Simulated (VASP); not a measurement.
# MgSe (m) (F-43m) in VASP: single point with PBEsol

Aim: the single point of MgSe (m) with PBEsol.

All numbers are computed with VASP 6.6.1; they aren't measurements. Logs are shortened: lines on timing, memory, paths and dates and some standing lists are left out, and cuts for length are marked.

**1. The cell of the first run**

The structure is cubic, space group F-43m (No. 216). The conventional cell has a = 5.938 Å, b = 5.938 Å, c = 5.938 Å, α = 90.00°, β = 90.00°, γ = 90.00°. Within 3.4 Å of Mg (site symmetry -43m) lie 4 Se at 2.57 Å. Within 3.4 Å of Se (site symmetry -43m) lie 4 Mg at 2.57 Å.

**2. Single point, PBEsol**

File INCAR:

```
SYSTEM = MgSe
PREC     = Accurate       ! precision mode
ENCUT    = 600            ! plane-wave cutoff, eV
EDIFF    = 1E-6           ! SCF threshold, eV
ISMEAR   = 0              ! smearing method
SIGMA    = 0.1            ! smearing width, eV
LREAL    = .FALSE.        ! projectors in reciprocal space
LASPH    = .TRUE.         ! aspherical terms in the spheres
NELM     = 120            ! most SCF steps
ALGO     = Normal         ! electronic algorithm
ISIF     = 2              ! what is computed and relaxed
LWAVE    = .FALSE.        ! write WAVECAR
LCHARG   = .FALSE.        ! write CHGCAR
GGA      = PS             ! functional
NBANDS   = 11             ! bands
GGA_COMPAT= .FALSE.
```

File KPOINTS:

```
Automatic mesh
0
G
  6 6 6
  0 0 0
```

File POSCAR:

```
MgSe
1.0
    0.0000000000      2.9689276900      2.9689276900
    2.9689276900      0.0000000000      2.9689276900
    2.9689276900      2.9689276900      0.0000000000
Mg Se
1 1
Direct
    0.0000000000      0.0000000000      0.0000000000
    0.2500000000      0.2500000000      0.2500000000
```

Potentials or basis: VASP PAW PBE potentials, release 64 (Mg, Se).

Started as:

```console
$ cat potpaw_PBE.64/Mg/POTCAR potpaw_PBE.64/Se/POTCAR > POTCAR
$ mpirun -np 1 vasp_std > vasp.out
```

OUTCAR:

```text
SYSTEM = MgSe
   PREC = Accurate
   ENCUT = 600
   EDIFF = 1E-6
   ISMEAR = 0
   LREAL = .FALSE.
   LASPH = .TRUE.
   NELM = 120
   ISIF = 2
   GGA = PS

 ion  position               nearest neighbor table
   1  0.000  0.000  0.000-   2 2.57   2 2.57   2 2.57   2 2.57
   2  0.250  0.250  0.250-   1 2.57   1 2.57   1 2.57   1 2.57

  LATTYP: Found a face centered cubic cell.
 ALAT       =     5.9378553800

  Lattice vectors:

 A1 = (   0.0000000000,   2.9689276900,   2.9689276900)
 A2 = (   2.9689276900,   0.0000000000,   2.9689276900)
 A3 = (   2.9689276900,   2.9689276900,   0.0000000000)

Analysis of symmetry for initial positions (statically):
=====================================================================
 Subroutine PRICEL returns:
 Original cell was already a primitive cell.

 Routine SETGRP: Setting up the symmetry group for a
 face centered cubic supercell.

 Subroutine GETGRP returns: Found 24 space group operations
 (whereof 24 operations were pure point group operations)
 out of a pool of 48 trial point group operations.

The static configuration has the point symmetry T_d .

Analysis of symmetry for dynamics (positions and initial velocities):
=====================================================================
 Subroutine PRICEL returns:
 Original cell was already a primitive cell.

 Routine SETGRP: Setting up the symmetry group for a
 face centered cubic supercell.

 Subroutine GETGRP returns: Found 24 space group operations
 (whereof 24 operations were pure point group operations)
 out of a pool of 48 trial point group operations.

The dynamic configuration has the point symmetry T_d .

 Subroutine INISYM returns: Found 24 space group operations
 (whereof 24 operations are pure point group operations),
 and found     1 'primitive' translations

----------------------------------------------------------------------------------------

                                     Primitive cell

  volume of cell :      52.3394

  direct lattice vectors                    reciprocal lattice vectors
     0.000000000  2.968927690  2.968927690    -0.168410973  0.168410973  0.168410973
     2.968927690  0.000000000  2.968927690     0.168410973 -0.168410973  0.168410973
     2.968927690  2.968927690  0.000000000     0.168410973  0.168410973 -0.168410973

  length of vectors
     4.198697805  4.198697805  4.198697805     0.291696361  0.291696361  0.291696361

[... 78 lines left out ...]
   ISYM   =      2    0-nonsym 1-usesym 2-fastsym
   POTIM  = 0.5000    time-step for ionic-motion
   TEBEG  =    0.0;   TEEND  =   0.0 temperature during run
   PSTRESS=    0.0 pullay stress
   NELECT =       8.0000    total number of electrons
   NUPDOWN=      -1.0000    fix difference up-down
   EMIN   =  10.00;   EMAX   =-10.00  energy-range for DOS
   EFERMI =   0.00;   METHOD = LEGACY
   ISMEAR =     0;   SIGMA  =   0.10  broadening in eV -4-tet -1-fermi 0-gaus
   EFERMI_NEDOS =   21; number of points for ismear=-14 and -15
   IALGO  =     38    algorithm
   IMIX   =      4    mixing-type and parameters
     AMIX     =   0.40;   BMIX     =  1.00
     AMIX_MAG =   1.60;   BMIX_MAG =  1.00
  volume/ion in A,a.u.               =      26.17       176.60
  Fermi-wavevector in a.u.,A,eV,Ry     =   0.875310  1.654096 10.424342  0.766168
  Thomas-Fermi vector in A             =   1.994963
   LORBIT       =      0    0 simple, 1 ext, 2 COOP (PROOUT), +10 PAW based schemes
   GGA     = PS    functional components
   LHFCALC =     F    Hartree Fock is set to
   AEXX    =    0.0000 exact exchange contribution
   IVDW    =     0    specifies the selected vdW correction
   LEPSILON=     F    determine dielectric tensor
   LRPA    =     F    only Hartree local field effects (RPA)
 non-spin polarized calculation
 Gauss-broadening in eV      SIGMA  =   0.10
  energy-cutoff  :      600.00
  volume of cell :       52.34
 maximum number of plane-waves:      1807
 NGX is ok and might be reduce to    36
   NGX = 17   NGY = 17   NGZ = 17

 number of electron       8.0000000 magnetization

 Free energy of the ion-electron system (eV)
  ---------------------------------------------------
  ext. energy  EPLUGINS =         0.00000000
  ---------------------------------------------------
  free energy    TOTEN  =        -8.00494027 eV

  energy without entropy =       -8.00494027  energy(sigma->0) =       -8.00494027

 E-fermi :   1.0527     XC(G=0):  -8.3709

 val. band max:        0.6081708950   @ k =   0.0000   0.0000   0.0000
 cond. band min:       3.1280246164   @ k =   0.0000   0.0000   0.0000
 fundamental gap:      2.5198537214
 Fermi energy:         1.0527429666

 k-point     1 :       0.0000    0.0000    0.0000
  band No.  band energies     occupation
      1     -11.0303      2.00000
      2       0.6082      2.00000
      3       0.6082      2.00000
      4       0.6082      2.00000
      5       3.1280      0.00000
      6       7.6755      0.00000
      7       7.6755      0.00000
      8       7.6755      0.00000
      9      10.8653      0.00000
     10      10.8653      0.00000
     11      12.1749      0.00000
[... 197 lines left out ...]
 k-point    16 :      -0.3333    0.5000    0.1667
  band No.  band energies     occupation
      1     -10.2735      2.00000
      2      -2.0775      2.00000
      3      -1.0553      2.00000
      4      -0.7544      2.00000
      5       5.0480      0.00000
      6       6.6808      0.00000
      7       8.9882      0.00000
      8       9.4097      0.00000
      9      11.9855      0.00000
     10      13.4677      0.00000
     11      14.1234      0.00000

------------------------ aborting loop because EDIFF is reached ----------------------------------------

  FORCE on cell =-STRESS in cart. coord.  units (eV):
  Direction    XX          YY          ZZ          XY          YZ          ZX
  --------------------------------------------------------------------------------------
  -------------------------------------------------------------------------------------
  Total       -0.0050831     -0.0050831     -0.0050831     -0.0000000     -0.0000000      0.0000000
  in kB       -0.1556003     -0.1556003     -0.1556003     -0.0000000     -0.0000000      0.0000000
  external PRESSURE =      -0.1556003 kB  Pullay stress =       0.0000000 kB

 VOLUME and BASIS-vectors are now :
 -----------------------------------------------------------------------------
  energy-cutoff  :      600.00
  volume of cell :       52.34
      direct lattice vectors                 reciprocal lattice vectors
     0.000000000  2.968927690  2.968927690    -0.168410973  0.168410973  0.168410973
     2.968927690  0.000000000  2.968927690     0.168410973 -0.168410973  0.168410973
     2.968927690  2.968927690  0.000000000     0.168410973  0.168410973 -0.168410973

 POSITION                                       TOTAL-FORCE (eV/Angst)
 -----------------------------------------------------------------------------------
      0.00000      0.00000      0.00000         0.000000      0.000000      0.000000
      1.48446      1.48446      1.48446         0.000000     -0.000000     -0.000000
 -----------------------------------------------------------------------------------
    total drift:                                0.000000      0.000000      0.000000

  FREE ENERGIE OF THE ION-ELECTRON SYSTEM (eV)
  ---------------------------------------------------
  free  energy   TOTEN  =        -8.0049402669 eV

  energy  without entropy=       -8.0049402669  energy(sigma->0) =       -8.00494027
```

OSZICAR:

```text
N       E                     dE             d eps       ncg     rms          rms(c)
DAV:   1     0.269092123376E+02    0.26909E+02   -0.35253E+03   352   0.642E+02
DAV:   2    -0.617396589905E+01   -0.33083E+02   -0.30809E+02   425   0.987E+01
DAV:   3    -0.835175534450E+01   -0.21778E+01   -0.21740E+01   443   0.276E+01
DAV:   4    -0.836774030271E+01   -0.15985E-01   -0.15984E-01   409   0.281E+00
DAV:   5    -0.836787947083E+01   -0.13917E-03   -0.13917E-03   423   0.258E-01    0.292E+00
DAV:   6    -0.804599627964E+01    0.32188E+00   -0.65429E-01   367   0.282E+00    0.174E+00
DAV:   7    -0.800381986177E+01    0.42176E-01   -0.23796E-01   421   0.181E+00    0.950E-01
DAV:   8    -0.800515431645E+01   -0.13345E-02   -0.10250E-02   394   0.515E-01    0.333E-01
DAV:   9    -0.800490067696E+01    0.25364E-03   -0.54472E-04   412   0.109E-01    0.170E-01
DAV:  10    -0.800493860154E+01   -0.37925E-04   -0.33972E-04   382   0.753E-02    0.195E-02
DAV:  11    -0.800493971893E+01   -0.11174E-05   -0.23494E-05   433   0.195E-02    0.185E-02
DAV:  12    -0.800494026686E+01   -0.54793E-06   -0.13679E-06   403   0.574E-03
   1 F= -.80049403E+01 E0= -.80049403E+01  d E =-.204454E-11
```

stdout:

```text
POSCAR found type information on POSCAR MgSe
 POSCAR found :  2 types and       2 ions
 scaLAPACK will be used
 -----------------------------------------------------------------------------
|                                                                             |
|                                                                             |
|     You enforced a specific xc type in the INCAR file but a different       |
|     I HOPE YOU KNOW WHAT YOU ARE DOING!                                     |
|                                                                             |
 -----------------------------------------------------------------------------

 LDA part: xc-table for (Slater+PW92), standard interpolation
 POSCAR, INCAR and KPOINTS ok, starting setup
 FFT: planning ... GRIDC
 FFT: planning ... GRID_SOFT
 FFT: planning ... GRID
 WAVECAR not read
 entering main loop
```

It took 9.5 s on 1 thread of AMD EPYC 9R45 (Zen 5), shared host; peak memory 0.17 GiB.

What came out:

```yaml
Free_energy: -8.0049 eV
Pressure: 0.0 GPa
Band_gap_on_the_k_mesh: 2.52 eV, direct
```

Caveat: the PAW data sets were made with another functional, which shifts forces and pressure a little.
